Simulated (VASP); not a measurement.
# K2S (Fm-3m) in VASP: further runs, part 2 of 2

VASP 6.6.1. The steps go on from the part before.

### Step 3. Phonons, r2SCAN

This run uses another cell than the first one, of 23.93 Å³/atom.

The input, INCAR:

```
SYSTEM = K2S
PREC = Accurate
ENCUT = 550
EDIFF = 1E-8
ISMEAR = 0
SIGMA = 0.01
LREAL = .FALSE.
LASPH = .TRUE.
NELM = 120
ALGO = Normal
ISIF = 2
LWAVE = .FALSE.
LCHARG = .FALSE.
METAGGA = R2SCAN
LMIXTAU = .TRUE.
NBANDS = 19
IBRION = 6
NFREE = 2
POTIM = 0.015
NSW = 1
GGA_COMPAT = .FALSE.
```

The input, KPOINTS:

```
regular mesh
0
G
  6 6 6
  0 0 0
```

The input, POSCAR:

```
K2S
1.0
    3.2987237897      3.2987237897      0.0000000000
   -3.2987237897      3.2987237897      0.0000000000
    0.0000000000      3.2987237897      3.2987237897
K S
2 1
Direct
    0.2500000000      0.7500000000      0.5000000000
    0.7500000000      0.2500000000      0.5000000000
    0.0000000000      0.0000000000      0.0000000000
```

Potentials or basis: VASP PAW PBE potentials, release 64 (K_sv, S).

Launch:

```
$ cat potpaw_PBE.64/K_sv/POTCAR potpaw_PBE.64/S/POTCAR > POTCAR
$ mpirun -np 1 vasp_std > vasp.out
```

OUTCAR:

```text
SYSTEM = K2S
   PREC = Accurate
   ENCUT = 550
   EDIFF = 1E-8
   ISMEAR = 0
   LREAL = .FALSE.
   LASPH = .TRUE.
   NELM = 120
   ISIF = 2
   METAGGA = R2SCAN
   IBRION = 6
   NFREE = 2
   POTIM = 0.015
   NSW = 1

 ion  position               nearest neighbor table
   1  0.250  0.750  0.500-   3 2.86   3 2.86   3 2.86   3 2.86   2 3.30   2 3.30   2 3.30   2 3.30
                             2 3.30   2 3.30
   2  0.750  0.250  0.500-   3 2.86   3 2.86   3 2.86   3 2.86   1 3.30   1 3.30   1 3.30   1 3.30
                             1 3.30   1 3.30
   3  0.000  0.000  0.000-   2 2.86   1 2.86   1 2.86   2 2.86   1 2.86   2 2.86   2 2.86   1 2.86

  LATTYP: Found a face centered cubic cell.
 ALAT       =     6.5974475794

  Lattice vectors:

 A1 = (   0.0000000000,   3.2987237897,   3.2987237897)
 A2 = (   3.2987237897,   0.0000000000,   3.2987237897)
 A3 = (   3.2987237897,   3.2987237897,   0.0000000000)

Analysis of symmetry for initial positions (statically):
=====================================================================
 Subroutine PRICEL returns:
 Original cell was already a primitive cell.

 Routine SETGRP: Setting up the symmetry group for a
 face centered cubic supercell.

 Subroutine GETGRP returns: Found 48 space group operations
 (whereof 48 operations were pure point group operations)
 out of a pool of 48 trial point group operations.

The static configuration has the point symmetry O_h .

Analysis of symmetry for dynamics (positions and initial velocities):
=====================================================================
 Subroutine PRICEL returns:
 Original cell was already a primitive cell.

 Routine SETGRP: Setting up the symmetry group for a
 face centered cubic supercell.

 Subroutine GETGRP returns: Found 48 space group operations
 (whereof 48 operations were pure point group operations)
 out of a pool of 48 trial point group operations.

The dynamic configuration has the point symmetry O_h .

 Subroutine INISYM returns: Found 48 space group operations
 (whereof 48 operations are pure point group operations),
 and found     1 'primitive' translations

----------------------------------------------------------------------------------------

                                     Primitive cell

  volume of cell :      71.7906

  direct lattice vectors                    reciprocal lattice vectors
     3.298723790  3.298723790  0.000000000     0.151573770  0.151573770 -0.151573770
    -3.298723790  3.298723790  0.000000000    -0.151573770  0.151573770 -0.151573770
     0.000000000  3.298723790  3.298723790     0.000000000  0.000000000  0.303147539

  length of vectors
     4.665099922  4.665099922  4.665099922     0.262533470  0.262533470  0.303147539

  position of ions in fractional coordinates (direct lattice)
     0.250000000  0.750000000  0.500000000
[... 100 lines left out ...]
   LEPSILON=     F    determine dielectric tensor
   LRPA    =     F    only Hartree local field effects (RPA)
 finite differences with symmetry
 non-spin polarized calculation
 Gauss-broadening in eV      SIGMA  =   0.01
  energy-cutoff  :      550.00
  volume of cell :       71.79
 maximum number of plane-waves:      2126
   NGX = 17   NGY = 17   NGZ = 17

--------------------------------------- Ionic step        1  -------------------------------------------

 number of electron      23.9999998 magnetization

 Free energy of the ion-electron system (eV)
  ---------------------------------------------------
  ext. energy  EPLUGINS =         0.00000000
  ---------------------------------------------------
  free energy    TOTEN  =       -22.76800474 eV

  energy without entropy =      -22.76800474  energy(sigma->0) =      -22.76800474

------------------------ aborting loop because EDIFF is reached ----------------------------------------

  FORCE on cell =-STRESS in cart. coord.  units (eV):
  Direction    XX          YY          ZZ          XY          YZ          ZX
  --------------------------------------------------------------------------------------
  -------------------------------------------------------------------------------------
  Total        6.8114447      6.8114447      6.8114447      0.0000000      0.0000000      0.0000000
  in kB      152.0134327    152.0134327    152.0134327      0.0000000      0.0000000      0.0000000
  external PRESSURE =     152.0134327 kB  Pullay stress =       0.0000000 kB
[... 135 lines left out ...]
--------------------------------------- Ionic step        5  -------------------------------------------

 number of electron      23.9999998 magnetization

 Free energy of the ion-electron system (eV)
  ---------------------------------------------------
  ext. energy  EPLUGINS =         0.00000000
  ---------------------------------------------------
  free energy    TOTEN  =       -22.76715616 eV

  energy without entropy =      -22.76715616  energy(sigma->0) =      -22.76715616

 E-fermi :   1.0822     XC(G=0):  -9.2045

 val. band max:        0.9729373606   @ k =   0.5000   0.5000   0.0000
 cond. band min:       4.5529978563   @ k =   0.5000   0.5000   0.0000
 fundamental gap:      3.5800604957
 Fermi energy:         1.0821825899

 k-point     1 :       0.0000    0.0000    0.0000
  band No.  band energies     occupation
      1     -29.1360      2.00000
      2     -28.8347      2.00000
      3     -12.0870      2.00000
      4     -12.0870      2.00000
      5     -12.0869      2.00000
      6     -11.5160      2.00000
[... 505 lines left out ...]
      6     -11.5199      2.00000
[... 11 lines left out ...]
     18       9.5510      0.00000
     19      11.1564      0.00000

 [... further k-points ...]

------------------------ aborting loop because EDIFF is reached ----------------------------------------

  FORCE on cell =-STRESS in cart. coord.  units (eV):
  Direction    XX          YY          ZZ          XY          YZ          ZX
  --------------------------------------------------------------------------------------
  -------------------------------------------------------------------------------------
  Total        6.8108640      6.8147066      6.8147066     -0.0000000      0.0000000      0.0000000
  in kB      152.0004734    152.0862297    152.0862297     -0.0000000      0.0000000      0.0000000
  external PRESSURE =     152.0576442 kB  Pullay stress =       0.0000000 kB
[... 18 lines left out ...]
  FREE ENERGIE OF THE ION-ELECTRON SYSTEM (eV)
  ---------------------------------------------------
  free  energy   TOTEN  =       -22.7671561591 eV

  energy  without entropy=      -22.7671561591  energy(sigma->0) =      -22.76715616

 INTERNAL STRAIN TENSORS FROM DISPLACED ATOMS
 ============================================

 INTERNAL STRAIN TENSOR FOR ION    1 for displacements in x,y,z  (eV/Angst):
          X           Y           Z          XY          YZ          ZX
  --------------------------------------------------------------------------------
  x     0.00000     0.00000     0.00000     0.00000    -7.84955     0.00000
  y     0.00000     0.00000     0.00000     0.00000     0.00000    -7.84955
  z     0.00000     0.00000     0.00000    -7.84955     0.00000     0.00000

 INTERNAL STRAIN TENSOR FOR ION    3 for displacements in x,y,z  (eV/Angst):
          X           Y           Z          XY          YZ          ZX
  --------------------------------------------------------------------------------
  x     0.00000     0.00000     0.00000     0.00000     0.00000     0.00000
  y     0.00000     0.00000     0.00000     0.00000     0.00000     0.00000
  z     0.00000     0.00000     0.00000     0.00000     0.00000     0.00000

 Eigenvectors and eigenvalues of the dynamical matrix
 ----------------------------------------------------

   1 f  =    9.064177 THz    56.951901 2PiTHz  302.348384 cm-1    37.486405 meV
             X         Y         Z           dx          dy          dz
     -1.649362  4.948086  1.649362     0.381822    0.000000    0.000000
      1.649362  4.948086  1.649362     0.381822   -0.000000   -0.000000
      0.000000  0.000000  0.000000    -0.841679    0.000000   -0.000000
[... 43 lines left out ...]
   9 f/i=    0.007580 THz     0.047625 2PiTHz    0.252836 cm-1     0.031348 meV
             X         Y         Z           dx          dy          dz
     -1.649362  4.948086  1.649362     0.474500   -0.359202   -0.005990
      1.649362  4.948086  1.649362     0.474500   -0.359202   -0.005990
      0.000000  0.000000  0.000000     0.430507   -0.325899   -0.005435

 ELASTIC MODULI CONTR FROM IONIC RELAXATION (kBar)
 Direction    XX          YY          ZZ          XY          YZ          ZX
 --------------------------------------------------------------------------------
 XX          -0.0000     -0.0000     -0.0000      0.0000      0.0000      0.0000
 YY          -0.0000     -0.0000     -0.0000      0.0000      0.0000      0.0000
 ZZ          -0.0000     -0.0000     -0.0000      0.0000      0.0000      0.0000
 XY           0.0000      0.0000      0.0000   -503.1887      0.0000      0.0000
 YZ           0.0000      0.0000      0.0000      0.0000   -503.1887     -0.0000
 ZX           0.0000      0.0000      0.0000      0.0000     -0.0000   -503.1887
 --------------------------------------------------------------------------------
```

OSZICAR:

```text
N       E                     dE             d eps       ncg     rms          rms(c)
DAV:   1     0.156844697037E+03    0.15684E+03   -0.11823E+04   608   0.122E+03
DAV:   2    -0.153395342630E+02   -0.17218E+03   -0.16491E+03   672   0.346E+02
DAV:   3    -0.298744710203E+02   -0.14535E+02   -0.14471E+02  1144   0.750E+01
[... 71 lines left out ...]
DAV:   7    -0.227671509774E+02   -0.18893E-05   -0.17762E-05  1464   0.315E-02    0.107E-02
DAV:   8    -0.227671469894E+02    0.39880E-05   -0.28104E-06  1413   0.129E-02    0.709E-03
DAV:   9    -0.227671561864E+02   -0.91970E-05   -0.71125E-06  1234   0.227E-02    0.110E-03
DAV:  10    -0.227671561506E+02    0.35812E-07   -0.18649E-07  1692   0.327E-03    0.219E-03
DAV:  11    -0.227671561591E+02   -0.85035E-08   -0.15223E-08  1031   0.101E-03
   5 F= -.22767156E+02 E0= -.22767156E+02  d E =-.182990E-55
```

stdout:

```text
POSCAR found type information on POSCAR K S
 POSCAR found :  2 types and       3 ions
 scaLAPACK will be used
 -----------------------------------------------------------------------------
|                                                                             |
|                                                                             |
|     You enforced a specific xc type in the INCAR file but a different       |
|     I HOPE YOU KNOW WHAT YOU ARE DOING!                                     |
|                                                                             |
 -----------------------------------------------------------------------------

 LDA part: xc-table for (None), standard interpolation
 POSCAR, INCAR and KPOINTS ok, starting setup
 FFT: planning ... GRIDC
 FFT: planning ... GRID_SOFT
 FFT: planning ... GRID
 WAVECAR not read
 entering main loop
 Found     2 degrees of freedom:
 Finite differences POTIM= 0.01500 DOF=   2
 bond charge predicted
 Finite differences progress:
 bond charge predicted
 Finite differences progress:
 bond charge predicted
 Finite differences progress:
 bond charge predicted
 Finite differences progress:
```

It took 13 min on 1 thread of Intel Xeon 6975P-C (Granite Rapids), shared host; peak memory 0.28 GiB.

Results:

- Highest phonon frequency at Γ, LO-TO splitting left out: 302 cm⁻¹

Phonon frequencies in cm⁻¹ (negative: imaginary):
```csv
q point,frequencies
"(0.000, 0.000, 0.000)",0 0 0 195 195 195 302 302 302
```

Caveat: the cell stands under pressure or tension, which shifts response properties; the PAW data sets were made with another functional, which shifts forces and pressure a little.

### Step 4. Phonons, r2SCAN

This run uses another cell than the first one, of 38.56 Å³/atom.

The input, INCAR:

```
PREC     = Accurate       # precision mode
ENCUT    = 550            # plane-wave cutoff, eV
EDIFF    = 1E-8           # SCF threshold, eV
ISMEAR   = 0              # smearing method
SIGMA    = 0.01           # smearing width, eV
LREAL    = F              # projectors in reciprocal space
LASPH    = T              # aspherical terms in the spheres
NELM     = 120            # most SCF steps
ALGO     = Normal         # electronic algorithm
ISIF     = 2              # what is computed and relaxed
LWAVE    = F              # write WAVECAR
LCHARG   = F              # write CHGCAR
METAGGA  = R2SCAN         # meta-GGA
LMIXTAU  = T            
NBANDS   = 19             # bands
IBRION   = 6              # ionic algorithm
NFREE    = 2            
POTIM    = 0.015          # step
NSW      = 1              # ionic steps
GGA_COMPAT= F
```

The input, KPOINTS:

```
regular mesh
0
Gamma
  6 6 6
```

The input, POSCAR:

```
K2S
1.0
    3.8672716319      3.8672716319      0.0000000000
   -3.8672716319      3.8672716319      0.0000000000
    0.0000000000      3.8672716319      3.8672716319
K S
2 1
Direct
    0.2500000000      0.7500000000      0.5000000000
    0.7500000000      0.2500000000      0.5000000000
    0.0000000000      0.0000000000      0.0000000000
```

Potentials or basis: VASP PAW PBE potentials, release 64 (K_sv, S).

Launch:

```
$ cat potpaw_PBE.64/K_sv/POTCAR potpaw_PBE.64/S/POTCAR > POTCAR
$ mpirun -np 1 vasp_std > vasp.out
```

OUTCAR:

```text
PREC = Accurate
   ENCUT = 550
   EDIFF = 1E-8
   ISMEAR = 0
   LREAL = F
   LASPH = T
   NELM = 120
   ISIF = 2
   METAGGA = R2SCAN
   IBRION = 6
   NFREE = 2
   POTIM = 0.015
   NSW = 1

 ion  position               nearest neighbor table
   1  0.250  0.750  0.500-
   2  0.750  0.250  0.500-
   3  0.000  0.000  0.000-

  LATTYP: Found a face centered cubic cell.
 ALAT       =     7.7345432638

  Lattice vectors:

 A1 = (   0.0000000000,   3.8672716319,   3.8672716319)
 A2 = (   3.8672716319,   0.0000000000,   3.8672716319)
 A3 = (   3.8672716319,   3.8672716319,   0.0000000000)

Analysis of symmetry for initial positions (statically):
=====================================================================
 Subroutine PRICEL returns:
 Original cell was already a primitive cell.

 Routine SETGRP: Setting up the symmetry group for a
 face centered cubic supercell.
[... 864 lines left out ...]
  in kB      -19.6903059    -19.6843672    -19.6843672      0.0000000      0.0000000      0.0000000
  external PRESSURE =     -19.6863468 kB  Pullay stress =       0.0000000 kB
[... 18 lines left out ...]
  FREE ENERGIE OF THE ION-ELECTRON SYSTEM (eV)
  ---------------------------------------------------
  free  energy   TOTEN  =       -23.7191833545 eV

  energy  without entropy=      -23.7191833545  energy(sigma->0) =      -23.71918335

 INTERNAL STRAIN TENSORS FROM DISPLACED ATOMS
 ============================================

 INTERNAL STRAIN TENSOR FOR ION    1 for displacements in x,y,z  (eV/Angst):
          X           Y           Z          XY          YZ          ZX
  --------------------------------------------------------------------------------
  x     0.00000     0.00000     0.00000    -0.00000    -0.34615    -0.00000
  y     0.00000    -0.00000     0.00000    -0.00000    -0.00000    -0.34615
  z     0.00000     0.00000     0.00000    -0.34615     0.00000    -0.00000

 INTERNAL STRAIN TENSOR FOR ION    3 for displacements in x,y,z  (eV/Angst):
          X           Y           Z          XY          YZ          ZX
  --------------------------------------------------------------------------------
  x     0.00000     0.00000     0.00000     0.00000     0.00000     0.00000
  y     0.00000     0.00000     0.00000     0.00000     0.00000     0.00000
  z     0.00000     0.00000     0.00000     0.00000     0.00000     0.00000

 Eigenvectors and eigenvalues of the dynamical matrix
 ----------------------------------------------------

   1 f  =    3.845064 THz    24.159251 2PiTHz  128.257535 cm-1    15.901900 meV
             X         Y         Z           dx          dy          dz
     -1.933636  5.800907  1.933636    -0.213765   -0.311748    0.037949
      1.933636  5.800907  1.933636    -0.213765   -0.311748    0.037949
      0.000000  0.000000  0.000000     0.474584    0.692118   -0.084252
[... 43 lines left out ...]
   9 f/i=    0.009205 THz     0.057835 2PiTHz    0.307035 cm-1     0.038067 meV
             X         Y         Z           dx          dy          dz
     -1.933636  5.800907  1.933636    -0.000000    0.212363    0.557297
      1.933636  5.800907  1.933636    -0.000000    0.212363    0.557297
      0.000000  0.000000  0.000000    -0.000000    0.191308    0.502042

 ELASTIC MODULI CONTR FROM IONIC RELAXATION (kBar)
 Direction    XX          YY          ZZ          XY          YZ          ZX
 --------------------------------------------------------------------------------
 XX          -0.0000     -0.0000     -0.0000      0.0000      0.0000      0.0000
 YY          -0.0000     -0.0000     -0.0000      0.0000      0.0000     -0.0000
 ZZ          -0.0000     -0.0000     -0.0000      0.0000      0.0000      0.0000
 XY           0.0000      0.0000      0.0000     -1.9586      0.0000     -0.0000
 YZ           0.0000      0.0000      0.0000     -0.0000     -1.9586     -0.0000
 ZX           0.0000     -0.0000      0.0000     -0.0000     -0.0000     -1.9586
 --------------------------------------------------------------------------------
```

OSZICAR:

```text
N       E                     dE             d eps       ncg     rms          rms(c)
DAV:   1     0.146475852595E+03    0.14648E+03   -0.11384E+04   608   0.115E+03
DAV:   2    -0.155507906009E+02   -0.16203E+03   -0.15704E+03   675   0.324E+02
DAV:   3    -0.303418663425E+02   -0.14791E+02   -0.14726E+02  1061   0.736E+01
[... 85 lines left out ...]
DAV:   9    -0.237191831399E+02   -0.70953E-06   -0.63770E-07  1584   0.562E-03    0.146E-03
DAV:  10    -0.237191831054E+02    0.34488E-07   -0.28603E-07  1275   0.392E-03    0.304E-04
DAV:  11    -0.237191833510E+02   -0.24556E-06   -0.43288E-07  1206   0.527E-03    0.541E-04
DAV:  12    -0.237191833325E+02    0.18464E-07   -0.35567E-08  1125   0.149E-03    0.312E-04
DAV:  13    -0.237191833587E+02   -0.26163E-07   -0.14451E-08  1029   0.108E-03    0.354E-05
DAV:  14    -0.237191833545E+02    0.41994E-08   -0.58838E-09  1062   0.513E-04
   5 F= -.23719183E+02 E0= -.23719183E+02  d E =-.471951E-30
```

It took 31 min on 1 thread of Oxide Virtual Turin-like, shared host; peak memory 0.36 GiB.

What came out:

- Highest phonon frequency at Γ, LO-TO splitting left out: 128 cm⁻¹

Phonon frequencies in cm⁻¹ (negative: imaginary):
| q point | frequencies |
| --- | --- |
| (0.000, 0.000, 0.000) | 0 0 0 109 109 109 128 128 128 |

Caveat: the cell stands under pressure or tension, which shifts response properties; the PAW data sets were made with another functional, which shifts forces and pressure a little.
